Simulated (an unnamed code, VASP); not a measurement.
WS2: VASP beside the unnamed code

File INCAR:

```
SYSTEM = WS2
ALGO     = Normal         ! electronic algorithm
DIPOL    = 0.5 0.5 0.644
EDIFF    = 1E-6           ! SCF threshold, eV
ENCUT    = 400            ! plane-wave cutoff, eV
GGA      = PS             ! functional
GGA_COMPAT= .FALSE.      
IDIPOL   = 3            
ISIF     = 2              ! what is computed and relaxed
ISMEAR   = 0              ! smearing method
IVDW     = 12             ! dispersion correction
LASPH    = .TRUE.         ! aspherical terms in the spheres
LCHARG   = .FALSE.        ! write CHGCAR
LDIPOL   = .TRUE.       
LREAL    = .FALSE.        ! projectors in reciprocal space
LWAVE    = .FALSE.        ! write WAVECAR
NBANDS   = 20             ! bands
NELM     = 120            ! most SCF steps
NELMDL   = -8           
PREC     = Accurate       ! precision mode
SIGMA    = 0.04           ! smearing width, eV
```

File KPOINTS:

```
k-points
0
G
  12 12 1
  0 0 0
```

The input POSCAR:

```
WS2
1.0
    3.1257956439      0.0000000000      0.0000000000
   -1.5628978220      2.7070184347      0.0000000000
    0.0000000000      0.0000000000     24.9702770678
S W
2 1
Direct
    0.6666666667      0.3333333333      0.5796385699
    0.6666666667      0.3333333333      0.7068280321
    0.0000000000      1.0000000000      0.6441066438
```

Input for the unnamed code:

```yaml
crystal:
  lattice:
    - [3.1257956439, 0.0, 0.0]
    - [-1.562897822, 2.7070184347, 0.0]
    - [0.0, 0.0, 24.9702770678]
  atoms:
    - { symbol: S, position: [0.6666666667, 0.3333333333, 0.5796385699] }
    - { symbol: W, position: [0.0, 1.0, 0.6441066438] }
    - { symbol: S, position: [0.6666666667, 0.3333333333, 0.7068280321] }
basis:
  ecutwfc: 420
kpoints:
  mp_grid: { grid: [12, 12, 1] }
hamiltonian:
  xc: pbesol
  dispersion: d3bj
scf:
  occupations: { method: gaussian, width: 0.04 }
  n_extra_bands: 7
  max_iter: 160
output:
  forces: true
  eigenvalues: true
  write_density: true
  write_potential: true
  elf: true
  volumetric_format: npy
efield:
  axis: 3
  dipole_correction: true
```

Alike in both runs: task single point; functional PBEsol; dispersion D3(BJ); k mesh 12 × 12 × 1; occupations gaussian, width 0.04 eV; no spin polarisation.

```csv
,VASP,unnamed code
version,VASP 6.6.1,unnamed code
potentials or method,"VASP PAW PBE potentials, release 64 (S, W_sv), cutoff 400 eV","scalar-relativistic, plane waves, PAW"
valence electrons in the cell,26,26
```

The unnamed code gave:

```
gap on the k mesh at the Fermi level (eV) : 1.92
least direct gap on the mesh (eV)         : 2.07
rms of the force components (eV/Å)        : 0.330
```

Problem. Which values does VASP return?

Solution. gap on the k mesh at the Fermi level (eV): 1.92; least direct gap on the mesh (eV): 2.07; rms of the force components (eV/Å): 0.326.

VASP's potentials were made for PBE, not for PBEsol.

Neither program's run includes spin-orbit coupling.

Time and hardware:

- unnamed code: 5.3 s of wall time on 2 threads of an Intel Xeon Platinum 8375C (Ice Lake), started by `dft run input.yaml --threads 2 --pin off --max-ram 5120MiB --backend cpu --events-out ev --progress --plain --runs-dir out`.

Each time is that of a single run on a shared host, so it is rough. A run may also have computed things that aren't shown. The unnamed code was a development build.
